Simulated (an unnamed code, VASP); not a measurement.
## Mg in VASP and in the unnamed code

File INCAR:

```
SYSTEM = Mg
ALGO = Normal ; EDIFF = 1E-7
EDIFFG = -0.002 ; ENCUT = 600
GGA = PS ; GGA_COMPAT = .False.
IBRION = 2 ; ISIF = 3
ISMEAR = -1 ; LASPH = .True.
LCHARG = .False. ; LREAL = .False.
LWAVE = .False. ; NELM = 120
NELMIN = 4 ; NSW = 100
PREC = Accurate ; SIGMA = 0.05
```

The input KPOINTS:

```
k-points
0
Gamma
  16 16 16
  0 0 0
```

File POSCAR:

```
Mg
1.0
   -1.4765000000      1.4765000000      1.4765000000
    1.4765000000     -1.4765000000      1.4765000000
    1.4765000000      1.4765000000     -1.4765000000
Mg
1
Direct
    0.0000000000      0.0000000000      0.0000000000
```

Input for the unnamed code:

```yaml
crystal:
  lattice:
    - [-1.4765, 1.4765, 1.4765]
    - [1.4765, -1.4765, 1.4765]
    - [1.4765, 1.4765, -1.4765]
  atoms:
    - { symbol: Mg, position: [0.0, 0.0, 0.0] }
kpoints:
  mp_grid: { grid: [16, 16, 16] }
scf:
  occupations: { method: fermi_dirac, width: 0.05 }
hamiltonian:
  xc: pbesol
  pseudopotentials: { kind: paw }
relax:
  f_tol: 0.002
  max_steps: 80
  cell: {}
output:
  forces: true
  stress: true
  write_density: true
  write_potential: true
  elf: true
  volumetric_format: npy
```

Alike in both runs: task relaxation of cell and atoms; functional PBEsol; k mesh 16 × 16 × 16; occupations fermi-dirac, width 0.05 eV; no spin polarisation.

|  | VASP | unnamed code |
| --- | --- | --- |
| version | VASP 6.6.1 | unnamed code |
| potentials or method | VASP PAW PBE potentials, release 64 (Mg) | PAW with the unnamed code's default frozen-core files, scalar-relativistic |
| plane-wave cutoff (eV) | 600 | 420 |
| valence electrons in the cell | 2 | 10 |

The unnamed code gave:

```
relaxed volume (Å³/atom)                                                      : 22.48
relaxed length of the cell vector where the two differ most in proportion (Å) : 3.080
```

Question: Estimate VASP's values.

Answer: Relaxed volume (Å³/atom): 22.47; relaxed length of the cell vector where the two differ most in proportion (Å): 3.079.

VASP's potentials were made for PBE, not for PBEsol. VASP's potentials hold 2 valence electrons a cell and the unnamed code's 10, so a difference there can come from the potentials and not from the codes.

Noted on VASP's run: the volume moved by over 15 %.

Cost of the runs:

- unnamed code: 10 s of wall time on 1 thread of an Intel Xeon Platinum 8488C (Sapphire Rapids), started by `dft run input.yaml --threads 1 --pin off --max-ram 3072MiB --backend cpu --events-out ev --progress --plain --runs-dir out`.

Each time is that of a single run on a host shared with other jobs, which can slow it. The unnamed code's time covers its whole relaxation, of 11 steps. The unnamed code was a development build.
